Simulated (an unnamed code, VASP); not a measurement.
**One calculation of BAs, two programs**

File POSCAR:

```
BAs
1.0
    3.3657095623      0.0000000000      0.0000000000
   -1.6828547811      2.9147899827      0.0000000000
    0.0000000000      0.0000000000     24.6000000000
B As
1 1
Direct
    0.3333333333      0.6666666667      0.3333307616
    0.6666666667      0.3333333333      0.3333359051
```

INCAR.step1

```
SYSTEM = BAs
PREC = Accurate ; ENCUT = 420
EDIFF = 1E-5 ; ISMEAR = 0
SIGMA = 0.01 ; LREAL = .FALSE.
LASPH = .TRUE. ; NELM = 120
ALGO = Normal ; ISIF = 2
LWAVE = .TRUE. ; LDIPOL = .TRUE.
IDIPOL = 3 ; DIPOL = 0.5 0.5 0.333
NBANDS = 11 ; GGA = PE
GGA_COMPAT = .FALSE. ; NELMDL = -8
```

The input INCAR.step2:

```
SYSTEM = BAs
PREC = Accurate ; ENCUT = 420
EDIFF = 1E-6 ; ISMEAR = 0
SIGMA = 0.01 ; LREAL = .FALSE.
LASPH = .TRUE. ; NELM = 120
ALGO = Normal ; ISIF = 2
LWAVE = .FALSE. ; LCHARG = .TRUE.
LDIPOL = .TRUE. ; IDIPOL = 3
DIPOL = 0.5 0.5 0.333 ; GGA = PE
LHFCALC = .TRUE. ; AEXX = 0.4
HFSCREEN = 0.3 ; PRECFOCK = Normal
LELF = .TRUE. ; LVHAR = .TRUE.
LVACPOTAV = .TRUE. ; NBANDS = 11
ISTART = 1 ; GGA_COMPAT = .FALSE.
```

The input KPOINTS:

```
Automatic mesh
0
G
  6 6 1
  0 0 0
```

Input for the unnamed code:

```yaml
crystal:
  lattice:
    - [3.3657095623, 0.0, 0.0]
    - [-1.6828547811, 2.9147899827, 0.0]
    - [0.0, 0.0, 24.6]
  atoms:
    - { symbol: B, position: [0.3333333333, 0.6666666667, 0.3333307616] }
    - { symbol: As, position: [0.6666666667, 0.3333333333, 0.3333359051] }
  periodic: [true, true, false]
kpoints:
  mp_grid: { grid: [6, 6, 1] }
hamiltonian:
  xc: { exchange: pbe, correlation: pbe, exx: { coeff: 0.4, omega: 0.3 } }
scf:
  occupations: { method: fixed }
  n_extra_bands: 4
output:
  forces: true
  stress: true
  eigenvalues: true
```

Alike in both runs: task single point; functional PBE-based screened hybrid with a share of 0.4 of exact exchange and HFSCREEN = 0.3; k mesh 6 × 6 × 1; no spin polarisation.

|  | VASP | unnamed code |
| --- | --- | --- |
| version | VASP 6.6.1 | unnamed code |
| potentials or method | VASP PAW PBE potentials, release 64 (B, As) | plane waves |
| plane-wave cutoff (eV) | 420 | 420 |
| occupations | gaussian, width 0.01 eV | fixed |
| valence electrons in the cell | 8 | 18 |

The unnamed code gave:

* gap on the k mesh at the Fermi level (eV): 1.27

Question: Estimate VASP's values.

Answer: gap on the k mesh at the Fermi level (eV): 1.29.

VASP's potentials were made for PBE, not for PBE-based screened hybrid. VASP's potentials hold 8 valence electrons a cell and the unnamed code's 18, so a difference there can come from the potentials and not from the codes. The unnamed code's warnings: stress exchange threshold loose, stress scf threshold loose, structure snapped to symmetry.

Cost of the runs:

|  | unnamed code | VASP |
| --- | --- | --- |
| wall time | 42 s | not given |
| run on | 4 threads | 1 core |
| processor | Arm Neoverse V1 | Intel Xeon Platinum 8375C (Ice Lake) |
| launch command | `dft run input.yaml --threads 4 --pin off --max-ram 4608MiB --backend cpu --events-out ev --progress --plain --runs-dir out` | `mpirun -np 1 vasp_std > vasp.out` |

Each time is that of a single run on a host shared with other jobs, which can slow it. A time includes anything else that the run computed. The unnamed code was a development build.
